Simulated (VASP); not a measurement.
# I (Fm-3m) in VASP: further runs, part 2 of 3

VASP 6.6.1.

### Step 3. Electric field gradients, PBE (volume scaled by 0.9405)

Input file INCAR:

```
PREC = Accurate
ENCUT = 520
EDIFF = 1E-8
ISMEAR = -1
SIGMA = 0.08
LREAL = False
LASPH = True
NELM = 100
ALGO = Normal
ISIF = 2
LWAVE = False
LCHARG = False
GGA = PE
LEFG = True
NBANDS = 10
```

Input file KPOINTS:

```
regular mesh
0
Gamma
  14 14 14
```

Input file POSCAR:

```
I
1.0
    0.0000000000      2.5479550714      2.5479550714
    2.5479550714      0.0000000000      2.5479550714
    2.5479550714      2.5479550714      0.0000000000
I
1
Direct
    0.0000000000      0.0000000000      0.0000000000
```

Potentials or basis: VASP PAW PBE potentials, release 64 (I).

On the command line:

```console
$ cat potpaw_PBE.64/I/POTCAR > POTCAR
$ mpirun -np 1 vasp_std > vasp.out
```

OUTCAR:

```text
PREC = Accurate
   ENCUT = 520
   EDIFF = 1E-8
   ISMEAR = -1
   LREAL = False
   LASPH = True
   NELM = 100
   ISIF = 2
   GGA = PE

 ion  position               nearest neighbor table
   1  0.000  0.000  0.000-

  LATTYP: Found a face centered cubic cell.
 ALAT       =     5.0959101428

  Lattice vectors:

 A1 = (   0.0000000000,   2.5479550714,   2.5479550714)
 A2 = (   2.5479550714,   0.0000000000,   2.5479550714)
 A3 = (   2.5479550714,   2.5479550714,   0.0000000000)

Analysis of symmetry for initial positions (statically):
=====================================================================
 Subroutine PRICEL returns:
 Original cell was already a primitive cell.

 Routine SETGRP: Setting up the symmetry group for a
 face centered cubic supercell.

 Subroutine GETGRP returns: Found 48 space group operations
 (whereof 48 operations were pure point group operations)
 out of a pool of 48 trial point group operations.

The static configuration has the point symmetry O_h .

Analysis of symmetry for dynamics (positions and initial velocities):
=====================================================================
 Subroutine PRICEL returns:
 Original cell was already a primitive cell.

 Routine SETGRP: Setting up the symmetry group for a
 face centered cubic supercell.

 Subroutine GETGRP returns: Found 48 space group operations
 (whereof 48 operations were pure point group operations)
 out of a pool of 48 trial point group operations.

The dynamic configuration has the point symmetry O_h .

 Subroutine INISYM returns: Found 48 space group operations
[... 146 lines left out ...]
 fundamental gap:      0.0480247838
 Fermi energy:         5.2128157407

 k-point     1 :       0.0000    0.0000    0.0000
  band No.  band energies     occupation
      1      -8.5754      2.00000
      2       6.3250      0.00000
      3       6.3250      0.00000
      4       6.3250      0.00000
      5      12.7279      0.00000
      6      14.8455      0.00000
      7      14.8455      0.00000
      8      14.8455      0.00000
      9      16.8923      0.00000
     10      18.7823      0.00000
[... 287 lines left out ...]
 k-point    24 :       0.2857    0.1429    0.0000
  band No.  band energies     occupation
      1      -7.7580      2.00000
      2       3.0330      2.00000
      3       5.2814      0.59595
      4       5.3271      0.38676
      5      12.6078      0.00000
      6      13.8431      0.00000
      7      15.2776      0.00000
      8      16.3681      0.00000
      9      18.6373      0.00000
     10      19.4249      0.00000

 [... further k-points ...]
[... 5 lines left out ...]
  --------------------------------------------------------------------------------------
  -------------------------------------------------------------------------------------
  Total        0.3420587      0.3420587      0.3420587      0.0000000      0.0000000     -0.0000000
  in kB       16.5655540     16.5655540     16.5655540      0.0000000      0.0000000     -0.0000000
  external PRESSURE =      16.5655540 kB  Pullay stress =       0.0000000 kB

 VOLUME and BASIS-vectors are now :
 -----------------------------------------------------------------------------
  energy-cutoff  :      520.00
  volume of cell :       33.08
      direct lattice vectors                 reciprocal lattice vectors
     0.000000000  2.547955071  2.547955071    -0.196235799  0.196235799  0.196235799
     2.547955071  0.000000000  2.547955071     0.196235799 -0.196235799  0.196235799
     2.547955071  2.547955071  0.000000000     0.196235799  0.196235799 -0.196235799

 POSITION                                       TOTAL-FORCE (eV/Angst)
 -----------------------------------------------------------------------------------
      0.00000      0.00000      0.00000         0.000000     -0.000000      0.000000
 -----------------------------------------------------------------------------------
    total drift:                                0.000000      0.000000      0.000000

  FREE ENERGIE OF THE ION-ELECTRON SYSTEM (eV)
  ---------------------------------------------------
  free  energy   TOTEN  =        -1.0445665591 eV

  energy  without entropy=       -1.0142252799  energy(sigma->0) =       -1.02939592

 Electric field gradients (V/A^2)
---------------------------------------------------------------------
 ion       V_xx      V_yy      V_zz      V_xy      V_xz      V_yz
---------------------------------------------------------------------
   1      -0.000     0.000    -0.000    -0.000    -0.000    -0.000
---------------------------------------------------------------------

 Electric field gradients after diagonalization (V/A^2)
 (convention: |V_zz| > |V_xx| > |V_yy|)
----------------------------------------------------------------------
 ion       V_xx      V_yy      V_zz     asymmetry (V_yy - V_xx)/ V_zz
----------------------------------------------------------------------
   1       0.000     0.000    -0.000       0.000
----------------------------------------------------------------------

           NMR quadrupolar parameters

 Cq : quadrupolar parameter    Cq=e*Q*V_zz/h
 eta: asymmetry parameters     (V_yy - V_xx)/ V_zz
 Q  : nuclear electric quadrupole moment in mb (millibarn)
----------------------------------------------------------------------
 ion       Cq(MHz)       eta       Q (mb)
----------------------------------------------------------------------
   1      -0.000       0.000       1.000
----------------------------------------------------------------------
```

OSZICAR:

```text
N       E                     dE             d eps       ncg     rms          rms(c)
DAV:   1     0.192068227420E+02    0.19207E+02   -0.26074E+03  2080   0.506E+02
DAV:   2    -0.310663893490E+00   -0.19517E+02   -0.19052E+02  2780   0.843E+01
DAV:   3    -0.103927863766E+01   -0.72861E+00   -0.71691E+00  2628   0.158E+01
DAV:   4    -0.104437965891E+01   -0.51010E-02   -0.51001E-02  2666   0.164E+00
DAV:   5    -0.104443868033E+01   -0.59021E-04   -0.59021E-04  2666   0.158E-01    0.409E+00
DAV:   6    -0.104422212164E+01    0.21656E-03   -0.14274E-03  2478   0.192E-01    0.249E+00
DAV:   7    -0.104457284842E+01   -0.35073E-03   -0.27354E-03  2352   0.276E-01    0.105E-01
DAV:   8    -0.104456677369E+01    0.60747E-05   -0.12145E-04  2458   0.554E-02    0.183E-02
DAV:   9    -0.104456721853E+01   -0.44484E-06   -0.25988E-06  2926   0.112E-02    0.579E-03
DAV:  10    -0.104456662269E+01    0.59584E-06   -0.87464E-07  2418   0.401E-03    0.590E-03
DAV:  11    -0.104456650879E+01    0.11390E-06   -0.17216E-07  2438   0.270E-03    0.115E-03
DAV:  12    -0.104456652933E+01   -0.20540E-07   -0.28258E-09  1836   0.323E-04    0.678E-04
DAV:  13    -0.104456655859E+01   -0.29253E-07   -0.13485E-09  1406   0.196E-04    0.115E-04
DAV:  14    -0.104456655913E+01   -0.54092E-09   -0.11007E-10  1266   0.631E-05
   1 F= -.10445666E+01 E0= -.10293959E+01  d E =-.303413E-01
```

stdout:

```text
POSCAR found type information on POSCAR I
 POSCAR found :  1 types and       1 ions
 scaLAPACK will be used
 LDA part: xc-table for (Slater+PW92), standard interpolation
 POSCAR, INCAR and KPOINTS ok, starting setup
 FFT: planning ... GRIDC
 FFT: planning ... GRID_SOFT
 FFT: planning ... GRID
 WAVECAR not read
 entering main loop
ion   1
```

It took 32 s on 1 thread of Intel Xeon Platinum 8375C at 2.90GHz (Ice Lake), shared host; peak memory 0.17 GiB.

Results:

```
Free energy : -1.0446 eV
Pressure    : 1.7 GPa
```

Levels at points of the mesh, in eV from the Fermi level:
```csv
k point,band 2,band 3,band 4,band 5,band 6,band 7
"(0.00, 0.00, 0.00)",1.11,1.11,1.11,7.52,9.63,9.63
"(0.50, 0.00, 0.00)",-4.95,0.31,0.31,6.54,9.05,9.05
"(0.50, 0.50, 0.00)",-4.45,-1.26,-1.26,4.59,5.36,17.05
```

Caveat: the cell differs from its parent crystal (volume scaled by 0.9405); without QUAD_EFG the Cq values of the log hold for a quadrupole moment of 1 mb, not for the nuclei; spin-orbit coupling is left out, which moves the levels of the heavy elements; an odd number of electrons without spin polarisation forces a metal; a magnetic or distorted state may lie lower.

### Step 4. Electric field gradients, PBE (volume scaled by 0.97)

Input file INCAR:

```
SYSTEM = I
PREC = Accurate ; ENCUT = 520
EDIFF = 1E-8 ; ISMEAR = -1
SIGMA = 0.08 ; LREAL = .FALSE.
LASPH = .TRUE. ; NELM = 80
ALGO = Normal ; ISIF = 2
LWAVE = .FALSE. ; LCHARG = .FALSE.
GGA = PE ; LEFG = .TRUE.
NBANDS = 10
```

Input file KPOINTS:

```
Automatic mesh
0
G
  14 14 14
  0 0 0
```

Input file POSCAR:

```
I
1.0
    0.0000000000      2.5743212632      2.5743212632
    2.5743212632      0.0000000000      2.5743212632
    2.5743212632      2.5743212632      0.0000000000
I
1
Direct
    0.0000000000      0.0000000000      0.0000000000
```

Potentials or basis: VASP PAW PBE potentials, release 64 (I).

On the command line:

```console
$ cat potpaw_PBE.64/I/POTCAR > POTCAR
$ mpirun -np 1 vasp_std > vasp.out
```

OUTCAR:

```text
SYSTEM = I
   PREC = Accurate
   ENCUT = 520
   EDIFF = 1E-8
   ISMEAR = -1
   LREAL = .FALSE.
   LASPH = .TRUE.
   NELM = 80
   ISIF = 2
   GGA = PE

 ion  position               nearest neighbor table
   1  0.000  0.000  0.000-

  LATTYP: Found a face centered cubic cell.
 ALAT       =     5.1486425264

  Lattice vectors:

 A1 = (   0.0000000000,   2.5743212632,   2.5743212632)
[... 518 lines left out ...]
    total drift:                                0.000000      0.000000      0.000000

  FREE ENERGIE OF THE ION-ELECTRON SYSTEM (eV)
  ---------------------------------------------------
  free  energy   TOTEN  =        -1.0523042463 eV

  energy  without entropy=       -1.0201546309  energy(sigma->0) =       -1.03622944

 Electric field gradients (V/A^2)
---------------------------------------------------------------------
 ion       V_xx      V_yy      V_zz      V_xy      V_xz      V_yz
---------------------------------------------------------------------
   1      -0.000     0.000    -0.000    -0.000    -0.000    -0.000
---------------------------------------------------------------------

 Electric field gradients after diagonalization (V/A^2)
 (convention: |V_zz| > |V_xx| > |V_yy|)
----------------------------------------------------------------------
 ion       V_xx      V_yy      V_zz     asymmetry (V_yy - V_xx)/ V_zz
----------------------------------------------------------------------
   1       0.000     0.000    -0.000       0.000
----------------------------------------------------------------------

           NMR quadrupolar parameters

 Cq : quadrupolar parameter    Cq=e*Q*V_zz/h
 eta: asymmetry parameters     (V_yy - V_xx)/ V_zz
 Q  : nuclear electric quadrupole moment in mb (millibarn)
----------------------------------------------------------------------
 ion       Cq(MHz)       eta       Q (mb)
----------------------------------------------------------------------
   1      -0.000       0.000       1.000
----------------------------------------------------------------------
```

OSZICAR:

```text
N       E                     dE             d eps       ncg     rms          rms(c)
DAV:   1     0.192500840472E+02    0.19250E+02   -0.25321E+03  2080   0.498E+02
DAV:   2    -0.329239132499E+00   -0.19579E+02   -0.19013E+02  2680   0.831E+01
DAV:   3    -0.104764376505E+01   -0.71840E+00   -0.70279E+00  2692   0.159E+01
DAV:   4    -0.105238587373E+01   -0.47421E-02   -0.47409E-02  2672   0.155E+00
DAV:   5    -0.105243519708E+01   -0.49323E-04   -0.49323E-04  2580   0.142E-01    0.377E+00
DAV:   6    -0.105201691122E+01    0.41829E-03   -0.16440E-03  2426   0.202E-01    0.230E+00
DAV:   7    -0.105231273756E+01   -0.29583E-03   -0.30871E-03  2338   0.287E-01    0.113E-01
DAV:   8    -0.105230469333E+01    0.80442E-05   -0.14665E-04  2474   0.598E-02    0.173E-02
DAV:   9    -0.105230493910E+01   -0.24577E-06   -0.28242E-06  2794   0.118E-02    0.562E-03
DAV:  10    -0.105230430399E+01    0.63510E-06   -0.96266E-07  2444   0.426E-03    0.568E-03
DAV:  11    -0.105230418874E+01    0.11525E-06   -0.17952E-07  2466   0.267E-03    0.123E-03
DAV:  12    -0.105230421016E+01   -0.21416E-07   -0.29284E-09  1762   0.334E-04    0.772E-04
DAV:  13    -0.105230424478E+01   -0.34623E-07   -0.15551E-09  1346   0.209E-04    0.137E-04
DAV:  14    -0.105230424629E+01   -0.15101E-08   -0.15493E-10  1244   0.709E-05
   1 F= -.10523042E+01 E0= -.10362294E+01  d E =-.321496E-01
```

stdout:

```text
POSCAR found type information on POSCAR I
 POSCAR found :  1 types and       1 ions
 scaLAPACK will be used
 LDA part: xc-table for (Slater+PW92), standard interpolation
 POSCAR, INCAR and KPOINTS ok, starting setup
 FFT: planning ... GRIDC
 FFT: planning ... GRID_SOFT
 FFT: planning ... GRID
 WAVECAR not read
 entering main loop
ion   1
```

It took 26 s on 1 thread of Intel Xeon Platinum 8375C at 2.90GHz (Ice Lake), shared host; peak memory 0.18 GiB.

Results:

```yaml
Free_energy: -1.0523 eV
Pressure: 0.8 GPa
```

Levels at points of the mesh, in eV from the Fermi level:
```csv
k point,band 2,band 3,band 4,band 5,band 6,band 7
"(0.00, 0.00, 0.00)",1.05,1.05,1.05,7.33,9.64,9.64
"(0.50, 0.00, 0.00)",-4.72,0.29,0.29,6.54,9.08,9.08
"(0.50, 0.50, 0.00)",-4.24,-1.20,-1.20,4.70,5.48,16.73
```

Caveat: the cell differs from its parent crystal (volume scaled by 0.97); without QUAD_EFG the Cq values of the log hold for a quadrupole moment of 1 mb, not for the nuclei; spin-orbit coupling is left out, which moves the levels of the heavy elements; an odd number of electrons without spin polarisation forces a metal; a magnetic or distorted state may lie lower.

### Step 5. Electric field gradients, PBE

This run uses another cell than the first one, of 35.18 Å³/atom, 1.063 times its volume.

Input file INCAR:

```
ALGO = Normal
EDIFF = 1E-8
ENCUT = 520
GGA = PE
ISIF = 2
ISMEAR = -1
LASPH = T
LCHARG = F
LEFG = T
LREAL = F
LWAVE = F
NBANDS = 10
NELM = 60
PREC = Accurate
SIGMA = 0.08
```

Input file KPOINTS:

```
k-points
0
Gamma
  14 14 14
```

Input file POSCAR:

```
I
1.0
    0.0000000000      2.6005916619      2.6005916619
    2.6005916619      0.0000000000      2.6005916619
    2.6005916619      2.6005916619      0.0000000000
I
1
Direct
    0.0000000000      0.0000000000      0.0000000000
```

Potentials or basis: VASP PAW PBE potentials, release 64 (I).

On the command line:

```console
$ cat potpaw_PBE.64/I/POTCAR > POTCAR
$ mpirun -np 1 vasp_std > vasp.out
```

OUTCAR:

```text
EDIFF = 1E-8
   ENCUT = 520
   GGA = PE
   ISIF = 2
   ISMEAR = -1
   LASPH = T
   LREAL = F
   NELM = 60
   PREC = Accurate

 ion  position               nearest neighbor table
   1  0.000  0.000  0.000-

  LATTYP: Found a face centered cubic cell.
 ALAT       =     5.2011833238

  Lattice vectors:

 A1 = (   0.0000000000,   2.6005916619,   2.6005916619)
 A2 = (   2.6005916619,   0.0000000000,   2.6005916619)
 A3 = (   2.6005916619,   2.6005916619,   0.0000000000)

Analysis of symmetry for initial positions (statically):
=====================================================================
 Subroutine PRICEL returns:
 Original cell was already a primitive cell.

 Routine SETGRP: Setting up the symmetry group for a
 face centered cubic supercell.

 Subroutine GETGRP returns: Found 48 space group operations
[... 491 lines left out ...]
  external PRESSURE =      -0.0458590 kB  Pullay stress =       0.0000000 kB

 VOLUME and BASIS-vectors are now :
 -----------------------------------------------------------------------------
  energy-cutoff  :      520.00
  volume of cell :       35.18
      direct lattice vectors                 reciprocal lattice vectors
     0.000000000  2.600591662  2.600591662    -0.192263940  0.192263940  0.192263940
     2.600591662  0.000000000  2.600591662     0.192263940 -0.192263940  0.192263940
     2.600591662  2.600591662  0.000000000     0.192263940  0.192263940 -0.192263940

 POSITION                                       TOTAL-FORCE (eV/Angst)
 -----------------------------------------------------------------------------------
      0.00000      0.00000      0.00000        -0.000000     -0.000000     -0.000000
 -----------------------------------------------------------------------------------
    total drift:                                0.000000      0.000000      0.000000

  FREE ENERGIE OF THE ION-ELECTRON SYSTEM (eV)
  ---------------------------------------------------
  free  energy   TOTEN  =        -1.0547149579 eV

  energy  without entropy=       -1.0206798734  energy(sigma->0) =       -1.03769742

 Electric field gradients (V/A^2)
---------------------------------------------------------------------
 ion       V_xx      V_yy      V_zz      V_xy      V_xz      V_yz
---------------------------------------------------------------------
   1      -0.000    -0.000     0.000     0.000     0.000     0.000
---------------------------------------------------------------------

 Electric field gradients after diagonalization (V/A^2)
 (convention: |V_zz| > |V_xx| > |V_yy|)
----------------------------------------------------------------------
 ion       V_xx      V_yy      V_zz     asymmetry (V_yy - V_xx)/ V_zz
----------------------------------------------------------------------
   1      -0.000    -0.000     0.000       0.000
----------------------------------------------------------------------

           NMR quadrupolar parameters

 Cq : quadrupolar parameter    Cq=e*Q*V_zz/h
 eta: asymmetry parameters     (V_yy - V_xx)/ V_zz
 Q  : nuclear electric quadrupole moment in mb (millibarn)
----------------------------------------------------------------------
 ion       Cq(MHz)       eta       Q (mb)
----------------------------------------------------------------------
   1       0.000       0.000       1.000
----------------------------------------------------------------------
```

OSZICAR:

```text
N       E                     dE             d eps       ncg     rms          rms(c)
DAV:   1     0.195447395933E+02    0.19545E+02   -0.24642E+03  2080   0.496E+02
DAV:   2    -0.323309256405E+00   -0.19868E+02   -0.19468E+02  2684   0.843E+01
DAV:   3    -0.104972929655E+01   -0.72642E+00   -0.71612E+00  2654   0.162E+01
DAV:   4    -0.105502304633E+01   -0.52937E-02   -0.52926E-02  2584   0.169E+00
DAV:   5    -0.105509759641E+01   -0.74550E-04   -0.74548E-04  2664   0.182E-01    0.348E+00
DAV:   6    -0.105448119087E+01    0.61641E-03   -0.18665E-03  2402   0.212E-01    0.213E+00
DAV:   7    -0.105472556362E+01   -0.24437E-03   -0.34435E-03  2328   0.297E-01    0.119E-01
DAV:   8    -0.105471553105E+01    0.10033E-04   -0.17226E-04  2408   0.638E-02    0.172E-02
DAV:   9    -0.105471567355E+01   -0.14250E-06   -0.31697E-06  2716   0.126E-02    0.568E-03
DAV:  10    -0.105471500757E+01    0.66598E-06   -0.10557E-06  2440   0.449E-03    0.558E-03
DAV:  11    -0.105471489348E+01    0.11409E-06   -0.19509E-07  2492   0.273E-03    0.133E-03
DAV:  12    -0.105471491418E+01   -0.20695E-07   -0.31332E-09  1748   0.349E-04    0.876E-04
DAV:  13    -0.105471495578E+01   -0.41601E-07   -0.18213E-09  1336   0.221E-04    0.157E-04
DAV:  14    -0.105471495789E+01   -0.21124E-08   -0.22304E-10  1268   0.804E-05
   1 F= -.10547150E+01 E0= -.10376974E+01  d E =-.340351E-01
```

stdout:

```text
POSCAR found type information on POSCAR I
 POSCAR found :  1 types and       1 ions
 scaLAPACK will be used
 LDA part: xc-table for (Slater+PW92), standard interpolation
 POSCAR, INCAR and KPOINTS ok, starting setup
 FFT: planning ... GRIDC
 FFT: planning ... GRID_SOFT
 FFT: planning ... GRID
 WAVECAR not read
 entering main loop
ion   1
```

Run time: 25 s. Hardware: 1 thread of Intel Xeon Platinum 8375C at 2.90GHz (Ice Lake), shared host; peak memory 0.18 GiB.

What came out:

```
Free energy : -1.0547 eV
Pressure    : 0.0 GPa
```

Caveat: without QUAD_EFG the Cq values of the log hold for a quadrupole moment of 1 mb, not for the nuclei; spin-orbit coupling is left out, which moves the levels of the heavy elements; an odd number of electrons without spin polarisation forces a metal; a magnetic or distorted state may lie lower.

(Continued in part 3 of 3.)
